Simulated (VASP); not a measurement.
Write the native input for VASP 6.6.1 that does the following.

```yaml
Task: single point
Functional: r2SCAN
Potentials_or_basis: VASP PAW PBE potentials, release 64 (B, As)
Cutoff: 460 eV
k_mesh: 6 × 6 × 1
Occupations: gaussian, width 0.5 eV
Spin: no spin polarisation
Dipole_correction: yes
Further_INCAR_settings: ALGO = Normal; EDIFF = 1e-06; NBANDS = 11
```

BAs, a slab with vacuum:

```
B As
1.0
     3.36571    0.00000    0.00000
    -1.68285    2.91479    0.00000
     0.00000    0.00000   24.60000
B As
1 1
Cartesian
  0.0000 1.9432 8.1999
  1.6829 0.9716 8.2001
```

The input as run:

POSCAR

```
BAs
1.0
    3.3657095623      0.0000000000      0.0000000000
   -1.6828547811      2.9147899827      0.0000000000
    0.0000000000      0.0000000000     24.6000000000
B As
1 1
Direct
    0.3333333333      0.6666666667      0.3333307616
    0.6666666667      0.3333333333      0.3333359051
```

INCAR.step1

```
ALGO     = Normal         # electronic algorithm
DIPOL    = 0.5 0.5 0.333
EDIFF    = 1E-5           # SCF threshold, eV
ENCUT    = 460            # plane-wave cutoff, eV
GGA      = PE             # functional
GGA_COMPAT= False        
IDIPOL   = 3            
ISMEAR   = 0              # smearing method
LASPH    = True           # aspherical terms in the spheres
LCHARG   = False          # write CHGCAR
LDIPOL   = True         
LREAL    = False          # projectors in reciprocal space
LWAVE    = True           # write WAVECAR
NBANDS   = 11             # bands
NELM     = 120            # most SCF steps
NELMDL   = -8           
PREC     = Accurate       # precision mode
SIGMA    = 0.5            # smearing width, eV
```

INCAR.step2

```
ALGO     = Normal         # electronic algorithm
DIPOL    = 0.5 0.5 0.333
EDIFF    = 1E-6           # SCF threshold, eV
ENCUT    = 460            # plane-wave cutoff, eV
GGA_COMPAT= False        
IDIPOL   = 3            
ISIF     = 2              # what is computed and relaxed
ISMEAR   = 0              # smearing method
ISTART   = 1            
LASPH    = True           # aspherical terms in the spheres
LCHARG   = True           # write CHGCAR
LDIPOL   = True         
LELF     = True           # ELF
LMIXTAU  = True         
LREAL    = False          # projectors in reciprocal space
LVACPOTAV= True         
LVHAR    = True         
LWAVE    = False          # write WAVECAR
METAGGA  = R2SCAN         # meta-GGA
NBANDS   = 11             # bands
NELM     = 120            # most SCF steps
PREC     = Accurate       # precision mode
SIGMA    = 0.5            # smearing width, eV
```

KPOINTS

```
k-points
0
Gamma
  6 6 1
```

Potentials or basis: VASP PAW PBE potentials, release 64 (B, As).

Run with:

```bash
$ cat potpaw_PBE.64/B/POTCAR potpaw_PBE.64/As/POTCAR > POTCAR
$ cp INCAR.step1 INCAR
$ mpirun -np 1 vasp_std > vasp.out
$ cp INCAR.step2 INCAR
$ mpirun -np 1 vasp_std > vasp.out
```

It gave:

```yaml
Band_gap_on_the_k_mesh: 0.98 eV
```

Caveat: so wide a smearing shifts energies and pressures.

Wall time 82 s on 1 thread of Intel(R) Xeon(R) Platinum 8375C CPU @ 2.90GHz (Ice Lake) (shared host), peak memory 0.33 GiB.
